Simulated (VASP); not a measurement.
# Fe3Pb (Fm-3m) in VASP: a series of runs

Fe3Pb is run at these levels: PBE; tasks: single point.

All numbers are computed with VASP 6.6.1; they aren't measurements. Logs are shortened: lines on timing, memory, paths and dates and some standing lists are left out, and cuts for length are marked.

### 1 The cell of the first run

It takes space group Fm-3m (No. 225, cubic). The conventional cell has a = 6.002 Å, b = 6.002 Å, c = 6.002 Å, α = 90.00°, β = 90.00°, γ = 90.00°. Fe (site symmetry -43m) has 10 Fe at 2.60 to 3.00 Å and 4 Pb at 2.60 Å within 3.4 Å. Fe (site symmetry m-3m) has 8 Fe at 2.60 Å and 6 Pb at 3.00 Å within 3.4 Å. Within 3.4 Å of Pb (site symmetry m-3m) lie 14 Fe at 2.60 to 3.00 Å.

### 2 Single point, PBE

Contents of INCAR:

```
SYSTEM = Fe3Pb
  ALGO = Normal
  EDIFF = 1E-6
  ENCUT = 520
  GGA = PE
  ISIF = 2
  ISMEAR = 0
  LASPH = .True.
  LCHARG = .False.
  LREAL = .False.
  LWAVE = .False.
  NBANDS = 27
  NELM = 60
  PREC = Accurate
  SIGMA = 0.1
```

Contents of KPOINTS:

```
k-points
0
Gamma
  12 12 12
  0 0 0
```

Contents of POSCAR:

```
Fe3Pb
1.0
    0.0000000000      3.0012205251      3.0012205251
    3.0012205251      0.0000000000      3.0012205251
    3.0012205251      3.0012205251      0.0000000000
Fe Pb
3 1
Direct
    0.2500000000      0.2500000000      0.2500000000
    0.7500000000      0.7500000000      0.7500000000
    0.5000000000      0.5000000000      0.5000000000
    0.0000000000      0.0000000000      0.0000000000
```

Potentials or basis: VASP PAW PBE potentials, release 64 (Fe, Pb_d).

Started as:

```bash
cat potpaw_PBE.64/Fe/POTCAR potpaw_PBE.64/Pb_d/POTCAR > POTCAR
mpirun -np 1 vasp_std > vasp.out
```

OUTCAR:

```text
SYSTEM = Fe3Pb
   EDIFF = 1E-6
   ENCUT = 520
   GGA = PE
   ISIF = 2
   ISMEAR = 0
   LASPH = .True.
   LREAL = .False.
   NELM = 60
   PREC = Accurate

 ion  position               nearest neighbor table
   1  0.250  0.250  0.250-   3 2.60   4 2.60   4 2.60   4 2.60   4 2.60   3 2.60   3 2.60   3 2.60
                             2 3.00   2 3.00   2 3.00   2 3.00   2 3.00   2 3.00
   2  0.750  0.750  0.750-   3 2.60   4 2.60   3 2.60   3 2.60   3 2.60   4 2.60   4 2.60   4 2.60
                             1 3.00   1 3.00   1 3.00   1 3.00   1 3.00   1 3.00
   3  0.500  0.500  0.500-   1 2.60   2 2.60   1 2.60   1 2.60   1 2.60   2 2.60   2 2.60   2 2.60
                             4 3.00   4 3.00   4 3.00   4 3.00   4 3.00   4 3.00
   4  0.000  0.000  0.000-   1 2.60   2 2.60   2 2.60   2 2.60   2 2.60   1 2.60   1 2.60   1 2.60
                             3 3.00   3 3.00   3 3.00   3 3.00   3 3.00   3 3.00

  LATTYP: Found a face centered cubic cell.
 ALAT       =     6.0024410502

  Lattice vectors:

 A1 = (   0.0000000000,   3.0012205251,   3.0012205251)
 A2 = (   3.0012205251,   0.0000000000,   3.0012205251)
 A3 = (   3.0012205251,   3.0012205251,   0.0000000000)

Analysis of symmetry for initial positions (statically):
=====================================================================
 Subroutine PRICEL returns:
 Original cell was already a primitive cell.

 Routine SETGRP: Setting up the symmetry group for a
 face centered cubic supercell.

 Subroutine GETGRP returns: Found 48 space group operations
 (whereof 48 operations were pure point group operations)
 out of a pool of 48 trial point group operations.

The static configuration has the point symmetry O_h .

Analysis of symmetry for dynamics (positions and initial velocities):
=====================================================================
 Subroutine PRICEL returns:
 Original cell was already a primitive cell.

 Routine SETGRP: Setting up the symmetry group for a
 face centered cubic supercell.

 Subroutine GETGRP returns: Found 48 space group operations
 (whereof 48 operations were pure point group operations)
 out of a pool of 48 trial point group operations.

The dynamic configuration has the point symmetry O_h .

 Subroutine INISYM returns: Found 48 space group operations
 (whereof 48 operations are pure point group operations),
 and found     1 'primitive' translations

----------------------------------------------------------------------------------------

                                     Primitive cell

  volume of cell :      54.0659

  direct lattice vectors                    reciprocal lattice vectors
     0.000000000  3.001220525  3.001220525    -0.166598887  0.166598887  0.166598887
     3.001220525  0.000000000  3.001220525     0.166598887 -0.166598887  0.166598887
     3.001220525  3.001220525  0.000000000     0.166598887  0.166598887 -0.166598887

  length of vectors
     4.244366770  4.244366770  4.244366770     0.288557737  0.288557737  0.288557737

  position of ions in fractional coordinates (direct lattice)
     0.250000000  0.250000000  0.250000000
     0.750000000  0.750000000  0.750000000
     0.500000000  0.500000000  0.500000000
     0.000000000  0.000000000  0.000000000

  ion indices of the primitive-cell ions
   primitive index   ion index
                 1           1
                 2           2
                 3           3
                 4           4

----------------------------------------------------------------------------------------

 KPOINTS: k-points

Automatic generation of k-mesh.
 Grid dimensions read from file:
 generate k-points for:   12   12   12

 Generating k-lattice:

  Cartesian coordinates                     Fractional coordinates (reciprocal lattice)
    -0.013883241  0.013883241  0.013883241     0.083333333  0.000000000  0.000000000
     0.013883241 -0.013883241  0.013883241     0.000000000  0.083333333  0.000000000
     0.013883241  0.013883241 -0.013883241     0.000000000  0.000000000  0.083333333

  Length of vectors
     0.024046478  0.024046478  0.024046478

  Shift w.r.t. Gamma in fractional coordinates (k-lattice)
     0.000000000  0.000000000  0.000000000

 Subroutine IBZKPT returns following result:
 ===========================================

 Found     72 irreducible k-points:

 Following reciprocal coordinates:
            Coordinates               Weight
  0.000000  0.000000  0.000000      1.000000
  0.083333  0.000000  0.000000      8.000000
  0.166667  0.000000  0.000000      8.000000
  0.250000  0.000000  0.000000      8.000000
  0.333333  0.000000  0.000000      8.000000
  0.416667  0.000000  0.000000      8.000000
[... 16 lines left out ...]
  0.500000  0.166667  0.000000     24.000000
 -0.416667  0.166667  0.000000     24.000000
 [... further k-points ...]
   k-points           NKPTS =     72   k-points in BZ     NKDIM =     72   number of bands    NBANDS=     27
   number of dos      NEDOS =    301   number of ions     NIONS =      4
   total plane-waves  NPLWV =  32768
   dimension x,y,z NGX =    32 NGY =   32 NGZ =   32
   dimension x,y,z NGXF=    64 NGYF=   64 NGZF=   64
   ions per type =               3   1
   NGX,Y,Z   is equivalent  to a cutoff of  12.53, 12.53, 12.53 a.u.
   NGXF,Y,Z  is equivalent  to a cutoff of  25.07, 25.07, 25.07 a.u.
 SYSTEM =  Fe3Pb
   PREC   = accura    normal or accurate (medium, high low for compatibility)
   ISTART =      0    job   : 0-new  1-cont  2-samecut
   ICHARG =      2    charge: 1-file 2-atom 10-const
   ISPIN  =      1    spin polarized calculation?
   LNONCOLLINEAR =      F non collinear calculations
   LSORBIT =      F    spin-orbit coupling
   LASPH  =      T    aspherical Exc in radial PAW
   ENCUT  =  520.0 eV  38.22 Ry    6.18 a.u.   7.89  7.89  7.89*2*pi/ulx,y,z
   NELM   =     60;   NELMIN=  2; NELMDL= -5     # of ELM steps
   EDIFF  = 0.1E-05   stopping-criterion for ELM
   LREAL  =      F    real-space projection
   EDIFFG = 0.1E-04   stopping-criterion for IOM
   NSW    =      0    number of steps for IOM
   IBRION =     -1    ionic relax: 0-MD 1-quasi-New 2-CG
   NFREE  =      0    steps in history (QN), initial steepest desc. (CG)
   ISIF   =      2    stress and relaxation
   ISYM   =      2    0-nonsym 1-usesym 2-fastsym
   POTIM  = 0.5000    time-step for ionic-motion
   TEBEG  =    0.0;   TEEND  =   0.0 temperature during run
   PSTRESS=    0.0 pullay stress
   NELECT =      38.0000    total number of electrons
   NUPDOWN=      -1.0000    fix difference up-down
   EMIN   =  10.00;   EMAX   =-10.00  energy-range for DOS
   EFERMI =   0.00;   METHOD = LEGACY
   ISMEAR =     0;   SIGMA  =   0.10  broadening in eV -4-tet -1-fermi 0-gaus
   EFERMI_NEDOS =   21; number of points for ismear=-14 and -15
   IALGO  =     38    algorithm
   IMIX   =      4    mixing-type and parameters
     AMIX     =   0.40;   BMIX     =  1.00
     AMIX_MAG =   1.60;   BMIX_MAG =  1.00
  volume/ion in A,a.u.               =      13.52        91.21
  Fermi-wavevector in a.u.,A,eV,Ry     =   1.455553  2.750597 28.825786  2.118636
  Thomas-Fermi vector in A             =   2.572574
   LORBIT       =      0    0 simple, 1 ext, 2 COOP (PROOUT), +10 PAW based schemes
   GGA     = PE    functional components
   LHFCALC =     F    Hartree Fock is set to
   AEXX    =    0.0000 exact exchange contribution
   IVDW    =     0    specifies the selected vdW correction
   LEPSILON=     F    determine dielectric tensor
   LRPA    =     F    only Hartree local field effects (RPA)
 non-spin polarized calculation
 Gauss-broadening in eV      SIGMA  =   0.10
  energy-cutoff  :      520.00
  volume of cell :       54.07
 maximum number of plane-waves:      1475
   NGX = 15   NGY = 15   NGZ = 15

 number of electron      37.9999984 magnetization

 Free energy of the ion-electron system (eV)
  ---------------------------------------------------
  ext. energy  EPLUGINS =         0.00000000
  ---------------------------------------------------
  free energy    TOTEN  =       -24.95999902 eV

  energy without entropy =      -24.87957579  energy(sigma->0) =      -24.91978740

 E-fermi :   8.3269     XC(G=0): -12.8652

 val. band max:        8.3252521234   @ k =   0.5000   0.3333   0.0000
 cond. band min:       8.3271975251   @ k =  -0.2500   0.0833   0.0000
 fundamental gap:      0.0019454016
 Fermi energy:         8.3269224409

 k-point     1 :       0.0000    0.0000    0.0000
  band No.  band energies     occupation
      1      -8.6775      2.00000
      2      -8.6775      2.00000
      3      -8.6775      2.00000
      4      -8.5692      2.00000
      5      -8.5692      2.00000
      6      -3.5552      2.00000
[... 19 lines left out ...]
     26      14.4476      0.00000
     27      14.4476      0.00000

 k-point     2 :       0.0833    0.0000    0.0000
  band No.  band energies     occupation
      1      -8.6781      2.00000
      2      -8.6756      2.00000
      3      -8.6756      2.00000
      4      -8.5677      2.00000
      5      -8.5677      2.00000
      6      -3.4721      2.00000
[... 19 lines left out ...]
     26      14.2902      0.00000
     27      14.4420      0.00000

 k-point     3 :       0.1667    0.0000    0.0000
  band No.  band energies     occupation
      1      -8.6797      2.00000
      2      -8.6707      2.00000
      3      -8.6707      2.00000
      4      -8.5635      2.00000
      5      -8.5635      2.00000
      6      -3.2284      2.00000
[... 19 lines left out ...]
     26      14.2592      0.00000
     27      14.2592      0.00000

 k-point     4 :       0.2500    0.0000    0.0000
  band No.  band energies     occupation
      1      -8.6823      2.00000
      2      -8.6646      2.00000
      3      -8.6646      2.00000
      4      -8.5570      2.00000
      5      -8.5570      2.00000
      6      -2.8440      2.00000
[... 19 lines left out ...]
     26      13.9353      0.00000
     27      13.9353      0.00000
[... 516 lines left out ...]
      4      -8.5640      2.00000
      5      -8.5366      2.00000
      6      -1.9955      2.00000
[... 19 lines left out ...]
     26      14.8985      0.00000
     27      15.5837      0.00000

 k-point    23 :       0.5000    0.1667    0.0000
  band No.  band energies     occupation
      1      -8.6878      2.00000
      2      -8.6566      2.00000
      3      -8.6447      2.00000
      4      -8.5579      2.00000
      5      -8.5357      2.00000
      6      -1.6398      2.00000
[... 19 lines left out ...]
     26      14.8270      0.00000
     27      15.3572      0.00000

 k-point    24 :      -0.4167    0.1667    0.0000
  band No.  band energies     occupation
      1      -8.6824      2.00000
      2      -8.6601      2.00000
      3      -8.6463      2.00000
      4      -8.5527      2.00000
      5      -8.5394      2.00000
      6      -1.5798      2.00000
[... 19 lines left out ...]
     26      14.7588      0.00000
     27      15.1514      0.00000

 [... further k-points ...]

------------------------ aborting loop because EDIFF is reached ----------------------------------------

  FORCE on cell =-STRESS in cart. coord.  units (eV):
  Direction    XX          YY          ZZ          XY          YZ          ZX
  --------------------------------------------------------------------------------------
  -------------------------------------------------------------------------------------
  Total        0.0021868      0.0021868      0.0021868      0.0000000      0.0000000      0.0000000
  in kB        0.0648032      0.0648032      0.0648032      0.0000000      0.0000000      0.0000000
  external PRESSURE =       0.0648032 kB  Pullay stress =       0.0000000 kB

 VOLUME and BASIS-vectors are now :
 -----------------------------------------------------------------------------
  energy-cutoff  :      520.00
  volume of cell :       54.07
      direct lattice vectors                 reciprocal lattice vectors
     0.000000000  3.001220525  3.001220525    -0.166598887  0.166598887  0.166598887
     3.001220525  0.000000000  3.001220525     0.166598887 -0.166598887  0.166598887
     3.001220525  3.001220525  0.000000000     0.166598887  0.166598887 -0.166598887

 POSITION                                       TOTAL-FORCE (eV/Angst)
 -----------------------------------------------------------------------------------
      1.50061      1.50061      1.50061         0.000000      0.000000      0.000000
      4.50183      4.50183      4.50183        -0.000000      0.000000     -0.000000
      3.00122      3.00122      3.00122        -0.000000     -0.000000      0.000000
      0.00000      0.00000      0.00000        -0.000000     -0.000000      0.000000
 -----------------------------------------------------------------------------------
    total drift:                                0.000000     -0.000000      0.000000

  FREE ENERGIE OF THE ION-ELECTRON SYSTEM (eV)
  ---------------------------------------------------
  free  energy   TOTEN  =       -24.9599990162 eV

  energy  without entropy=      -24.8795757858  energy(sigma->0) =      -24.91978740
```

Wall time 62 s (1 thread of Intel Xeon 6975P-C (Granite Rapids), shared host); peak memory 0.24 GiB.

Results:

| Quantity | Value |
| --- | --- |
| Free energy | -24.9600 eV |
| Pressure | 0.0 GPa |
| Band gap on the k mesh | zero (bands 19 and 20 overlap by 0.21 eV) |

Caveat: spin-orbit coupling is left out, which moves the levels of the heavy elements; the run has no spin polarisation. Spin polarisation is off, so any magnetic state and its effect on volume and gap are missing.

(Continued in part 2 of 2.)
